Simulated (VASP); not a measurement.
The system is CuAu.

```
Cu Au
1.0
     2.85070    0.00000    0.00000
     0.00000    2.85070    0.00000
     0.00000    0.00000    3.58161
Cu Au
1 1
Direct
  0.39500 0.39500 0.39500
  0.10500 0.10500 0.10500
```

This cell differs from its parent crystal: shortest bond scaled by 0.58.

Base run:

* Program: VASP 6.6.1
* Functional: PBEsol
* Potentials or basis: VASP PAW PBE potentials, release 64 (Cu_sv_GW, Au_sv_GW)
* Cutoff: 820 eV
* k mesh: 11 × 11 × 8
* Occupations: fermi-dirac, width 0.05 eV
* Spin: no spin polarisation

Its results: band gap on the k mesh zero (bands 19 and 20 overlap by 2.88 eV); pressure 208.5 GPa; largest force 69.330 eV/Å.

Q: The run is repeated on the same cell with these changes: cutoff from 820 eV to 610 eV; further incar settings from ALGO = Normal; EDIFF = 1e-06; NBANDS = 26 to ALGO = Normal; EDIFF = 1e-08; NBANDS = 26. What comes out?

A: Band gap on the k mesh zero (bands 19 and 20 overlap by 2.88 eV); pressure 207.6 GPa; largest force 69.449 eV/Å.

Caveats: atoms lie so close that the PAW spheres overlap strongly, which falsifies energies and pressures; the PAW data sets were made with another functional, which shifts forces and pressure a little; spin-orbit coupling is left out, which moves the levels of the heavy elements; the stress differs along the axes, from 181 to 264 GPa (at least some runs); the stress differs along the axes, from 180 to 263 GPa (at least some runs).

Run times: of two timed runs behind this (inputs of 2 atoms), the shorter took 3.9 min of wall time and the longer 7.1 min, on one MPI rank of Intel Xeon 6975P-C (Granite Rapids) or Intel Xeon Platinum 8259CL (Skylake/Cascade Lake). Among them: PBEsol single point, 7.1 min. Launch command: `mpirun -np 1 vasp_std > vasp.out`. The hosts were shared with other jobs.
